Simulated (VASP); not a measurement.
# Hf2ZrGe3 (P-3m1) in VASP: single point with PBE

Aim: the single point of Hf2ZrGe3 with PBE.

Program: VASP 6.6.1. These are calculated values, not measurements. Logs are shortened: lines on timing, memory, paths and dates and some standing lists are left out, and cuts for length are marked.

## (1) The cell of the first run

The structure is trigonal, space group P-3m1 (No. 164). Conventional cell: a = 4.965 Å, b = 4.965 Å, c = 5.425 Å, α = 90.00°, β = 90.00°, γ = 120.00°. Zr (site symmetry -3m) has 8 Ge at 2.71 to 3.14 Å and 6 Hf at 3.20 Å within 3.6 Å. Within 3.6 Å of Hf (site symmetry 3m) lie 8 Ge at 2.70 to 3.14 Å and 3 Zr at 3.20 Å. Within 3.6 Å of Ge (site symmetry 3m) lie 5 Hf at 2.70 to 2.87 Å and 3 Zr at 3.14 Å and 3 Ge at 3.21 Å. Within 3.6 Å of Ge (site symmetry -3m) lie 2 Zr at 2.71 Å and 6 Hf at 3.14 Å and 6 Ge at 3.21 Å.

The cell was generated, and may not be a known phase.

## (2) Single point, PBE

Input file INCAR:

```
SYSTEM = Hf2ZrGe3
ALGO = Normal ; EDIFF = 1E-6
ENCUT = 500 ; GGA = PE
GGA_COMPAT = .False. ; ISIF = 2
ISMEAR = 0 ; LASPH = .True.
LCHARG = .False. ; LREAL = .False.
LWAVE = .False. ; NBANDS = 46
NELM = 120 ; PREC = Accurate
SIGMA = 0.2
```

Input file KPOINTS:

```
k-points
0
Gamma
  4 4 3
  0 0 0
```

Input file POSCAR:

```
Hf2ZrGe3
1.0
    4.9645238802      0.0000000000      0.0000000000
   -2.4822619401      4.2994037980      0.0000000000
    0.0000000000      0.0000000000      5.4248518409
Zr Hf Ge
1 2 3
Direct
    0.0000000000      0.0000000000      0.0000000000
    0.3333333333      0.6666666667      0.2623969222
    0.6666666667      0.3333333333      0.7376030778
    0.3333333333      0.6666666667      0.7654880369
    0.6666666667      0.3333333333      0.2345119631
    0.0000000000      0.0000000000      0.5000000000
```

Potentials or basis: VASP PAW PBE potentials, release 64 (Zr_sv, Hf_pv, Ge_d).

Run with:

```bash
$ cat potpaw_PBE.64/Zr_sv/POTCAR potpaw_PBE.64/Hf_pv/POTCAR potpaw_PBE.64/Ge_d/POTCAR > POTCAR
$ mpirun -np 1 vasp_std > vasp.out
```

OUTCAR:

```text
SYSTEM = Hf2ZrGe3
   EDIFF = 1E-6
   ENCUT = 500
   GGA = PE
   ISIF = 2
   ISMEAR = 0
   LASPH = .True.
   LREAL = .False.
   NELM = 120
   PREC = Accurate

 ion  position               nearest neighbor table
   1  0.000  0.000  0.000-   6 2.71   6 2.71   4 3.14   5 3.14   5 3.14   4 3.14   5 3.14   4 3.14
                             2 3.20   3 3.20   2 3.20   3 3.20   3 3.20   2 3.20
   2  0.333  0.667  0.262-   4 2.70   4 2.73   5 2.87   5 2.87   5 2.87   6 3.14   6 3.14   6 3.14
                             1 3.20   1 3.20   1 3.20   3 3.86   3 3.86   3 3.86
   3  0.667  0.333  0.738-   5 2.70   5 2.73   4 2.87   4 2.87   4 2.87   6 3.14   6 3.14   6 3.14
                             1 3.20   1 3.20   1 3.20   2 3.86   2 3.86   2 3.86
   4  0.333  0.667  0.765-   2 2.70   2 2.73   3 2.87   3 2.87   3 2.87   1 3.14   1 3.14   1 3.14

   5  0.667  0.333  0.235-   3 2.70   3 2.73   2 2.87   2 2.87   2 2.87   1 3.14   1 3.14   1 3.14

   6  0.000  0.000  0.500-   1 2.71   1 2.71   3 3.14   2 3.14   3 3.14   2 3.14   3 3.14   2 3.14

  LATTYP: Found a hexagonal cell.
 ALAT       =     4.9645238802
 C/A-ratio  =     1.0927234860

  Lattice vectors:

 A1 = (   4.9645238802,   0.0000000000,   0.0000000000)
 A2 = (  -2.4822619401,   4.2994037980,   0.0000000000)
 A3 = (   0.0000000000,   0.0000000000,   5.4248518409)

Analysis of symmetry for initial positions (statically):
=====================================================================
 Subroutine PRICEL returns:
 Original cell was already a primitive cell.

 Routine SETGRP: Setting up the symmetry group for a
 hexagonal supercell.

 Subroutine GETGRP returns: Found 12 space group operations
 (whereof 12 operations were pure point group operations)
 out of a pool of 24 trial point group operations.

The static configuration has the point symmetry D_3d.

Analysis of symmetry for dynamics (positions and initial velocities):
=====================================================================
 Subroutine PRICEL returns:
 Original cell was already a primitive cell.

 Routine SETGRP: Setting up the symmetry group for a
 hexagonal supercell.

 Subroutine GETGRP returns: Found 12 space group operations
 (whereof 12 operations were pure point group operations)
 out of a pool of 24 trial point group operations.

The dynamic configuration has the point symmetry D_3d.

 Subroutine INISYM returns: Found 12 space group operations
 (whereof 12 operations are pure point group operations),
 and found     1 'primitive' translations

----------------------------------------------------------------------------------------

                                     Primitive cell

[... 88 lines left out ...]
   ISIF   =      2    stress and relaxation
   ISYM   =      2    0-nonsym 1-usesym 2-fastsym
   POTIM  = 0.5000    time-step for ionic-motion
   TEBEG  =    0.0;   TEEND  =   0.0 temperature during run
   PSTRESS=    0.0 pullay stress
   NELECT =      74.0000    total number of electrons
   NUPDOWN=      -1.0000    fix difference up-down
   EMIN   =  10.00;   EMAX   =-10.00  energy-range for DOS
   EFERMI =   0.00;   METHOD = LEGACY
   ISMEAR =     0;   SIGMA  =   0.20  broadening in eV -4-tet -1-fermi 0-gaus
   EFERMI_NEDOS =   21; number of points for ismear=-14 and -15
   IALGO  =     38    algorithm
   IMIX   =      4    mixing-type and parameters
     AMIX     =   0.40;   BMIX     =  1.00
     AMIX_MAG =   1.60;   BMIX_MAG =  1.00
  volume/ion in A,a.u.               =      19.30       130.23
  Fermi-wavevector in a.u.,A,eV,Ry     =   1.410135  2.664770 27.054940  1.988482
  Thomas-Fermi vector in A             =   2.532120
   LORBIT       =      0    0 simple, 1 ext, 2 COOP (PROOUT), +10 PAW based schemes
   GGA     = PE    functional components
   LHFCALC =     F    Hartree Fock is set to
   AEXX    =    0.0000 exact exchange contribution
   IVDW    =     0    specifies the selected vdW correction
   LEPSILON=     F    determine dielectric tensor
   LRPA    =     F    only Hartree local field effects (RPA)
 non-spin polarized calculation
 Gauss-broadening in eV      SIGMA  =   0.20
  energy-cutoff  :      500.00
  volume of cell :      115.79
 maximum number of plane-waves:      2958
   NGX = 19   NGY = 19   NGZ = 19

 number of electron      73.9999973 magnetization

 Free energy of the ion-electron system (eV)
  ---------------------------------------------------
  ext. energy  EPLUGINS =         0.00000000
  ---------------------------------------------------
  free energy    TOTEN  =       -44.32149836 eV

  energy without entropy =      -44.24715891  energy(sigma->0) =      -44.28432864

 E-fermi :   7.1282     XC(G=0): -11.5859

 val. band max:        7.0995808336   @ k =   0.2500   0.2500   0.3333
 cond. band min:       7.1584848932   @ k =   0.2500   0.0000   0.0000
 fundamental gap:      0.0589040597
 Fermi energy:         7.1282410258

 k-point     1 :       0.0000    0.0000    0.0000
  band No.  band energies     occupation
      1     -41.3558      2.00000
      2     -23.8281      2.00000
      3     -23.8129      2.00000
      4     -23.8129      2.00000
      5     -23.7861      2.00000
      6     -23.7861      2.00000
[... 430 lines left out ...]
     45      10.6593      0.00000
     46      10.9082      0.00000

------------------------ aborting loop because EDIFF is reached ----------------------------------------

  FORCE on cell =-STRESS in cart. coord.  units (eV):
  Direction    XX          YY          ZZ          XY          YZ          ZX
  --------------------------------------------------------------------------------------
  -------------------------------------------------------------------------------------
  Total       -0.0270647     -0.0270647     -0.2320955      0.0000000     -0.0000000      0.0000000
  in kB       -0.3744895     -0.3744895     -3.2114682      0.0000000     -0.0000000      0.0000000
  external PRESSURE =      -1.3201490 kB  Pullay stress =       0.0000000 kB

 VOLUME and BASIS-vectors are now :
 -----------------------------------------------------------------------------
  energy-cutoff  :      500.00
  volume of cell :      115.79
      direct lattice vectors                 reciprocal lattice vectors
     4.964523880  0.000000000  0.000000000     0.201429185  0.116295194  0.000000000
    -2.482261940  4.299403798  0.000000000     0.000000000  0.232590389  0.000000000
     0.000000000  0.000000000  5.424851841     0.000000000  0.000000000  0.184336832

 POSITION                                       TOTAL-FORCE (eV/Angst)
 -----------------------------------------------------------------------------------
      0.00000      0.00000      0.00000        -0.000000      0.000000      0.000000
     -0.00000      2.86627      1.42346        -0.000000      0.000000     -0.012200
      2.48226      1.43313      4.00139         0.000000     -0.000000      0.012200
     -0.00000      2.86627      4.15266        -0.000000      0.000000      0.015918
      2.48226      1.43313      1.27219         0.000000      0.000000     -0.015918
      0.00000      0.00000      2.71243        -0.000000      0.000000      0.000000
 -----------------------------------------------------------------------------------
    total drift:                                0.000000     -0.000000      0.000000

  FREE ENERGIE OF THE ION-ELECTRON SYSTEM (eV)
  ---------------------------------------------------
  free  energy   TOTEN  =       -44.3214983602 eV

  energy  without entropy=      -44.2471589134  energy(sigma->0) =      -44.28432864
```

stdout:

```text
POSCAR found type information on POSCAR ZrHfGe
 POSCAR found :  3 types and       6 ions
 scaLAPACK will be used
 LDA part: xc-table for (Slater+PW92), standard interpolation
 POSCAR, INCAR and KPOINTS ok, starting setup
 FFT: planning ... GRIDC
 FFT: planning ... GRID_SOFT
 FFT: planning ... GRID
 WAVECAR not read
 entering main loop
```

It took 40 s on 1 thread of Intel Xeon 8481C, shared host; peak memory 0.23 GiB.

What came out:

* Free energy: -44.3215 eV
* Pressure: -0.1 GPa
* Largest force: 0.016 eV/Å
* Band gap on the k mesh: zero (bands 37 and 38 overlap by 0.91 eV)

Forces in eV/Å, atoms in the order of the input:
```
Zr   0.000  0.000  0.000
Hf   0.000  0.000 -0.012
Hf   0.000  0.000  0.012
Ge   0.000  0.000  0.016
Ge   0.000  0.000 -0.016
Ge   0.000  0.000  0.000
```

Caveat: the k points lie up to 0.39 Å⁻¹ apart, too coarse for converged energies and pressures of a metal; spin-orbit coupling is left out, which moves the levels of the heavy elements.

The gap in the log of VASP goes by the Fermi energy; the results here count the filled bands.